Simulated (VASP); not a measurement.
Set up this calculation in VASP 6.6.1, as the native input.

| Quantity | Value |
| --- | --- |
| Task | relaxation of cell and atoms |
| Functional | PBE |
| Potentials or basis | VASP PAW PBE potentials, release 64 (B) |
| Cutoff | 500 eV |
| k mesh | 21 × 21 × 11 |
| Occupations | fermi-dirac, width 0.1 eV |
| Spin | no spin polarisation |
| Dipole correction | no |
| Further INCAR settings | ALGO = Normal; EDIFF = 1e-07; IBRION = 2; EDIFFG = -0.005; NSW = 60; ISIF = 3 |

The structure of B lies in POSCAR:

```
B
1.0
    2.1003865828      0.0000000000      0.0000000000
   -1.0501932914      1.8189881384      0.0000000000
    0.0000000000      0.0000000000      3.4026262641
B
2
Direct
    0.3333333333      0.6666666667      0.2500000000
    0.6666666667      0.3333333333      0.7500000000
```

This isn't the form of B at room conditions, which is rhombohedral.

The input as run:

INCAR

```
PREC     = Accurate       # precision mode
ENCUT    = 500            # plane-wave cutoff, eV
EDIFF    = 1E-7           # SCF threshold, eV
ISMEAR   = -1             # smearing method
SIGMA    = 0.1            # smearing width, eV
LREAL    = F              # projectors in reciprocal space
LASPH    = T              # aspherical terms in the spheres
NELM     = 120            # most SCF steps
ALGO     = Normal         # electronic algorithm
ISIF     = 3              # what is computed and relaxed
LWAVE    = F              # write WAVECAR
LCHARG   = F              # write CHGCAR
GGA      = PE             # functional
IBRION   = 2              # ionic algorithm
NSW      = 60             # ionic steps
EDIFFG   = -0.005         # ionic threshold
GGA_COMPAT= F            
NELMIN   = 4
```

KPOINTS

```
regular mesh
0
Gamma
  21 21 11
```

Potentials or basis: VASP PAW PBE potentials, release 64 (B).

The run is started by

```bash
$ cat potpaw_PBE.64/B/POTCAR > POTCAR
$ mpirun -np 1 vasp_std > vasp.out
```

Results of the run:

The relaxed volume is 7.44 Å³/atom. The relaxed cell is a = 1.713 Å, b = 1.713 Å, c = 5.862 Å, α = 90.00°, β = 90.00°, γ = 120.00°. The space group after relaxing (to 0.1 Å) is P6_3/mmc (No. 194). The energy gained by relaxing is 687.6 meV/atom, the ionic steps are 29 and the pressure after relaxing is 0.0 GPa. The band gap on the k mesh is zero (bands 3 and 4 overlap by 9.85 eV).

Caveat: a cell axis changed by over 15 % at a fixed basis, so the end point is rough.

Wall time 4.5 min on 1 thread of Intel Xeon 8481C (shared host), peak memory 0.13 GiB.
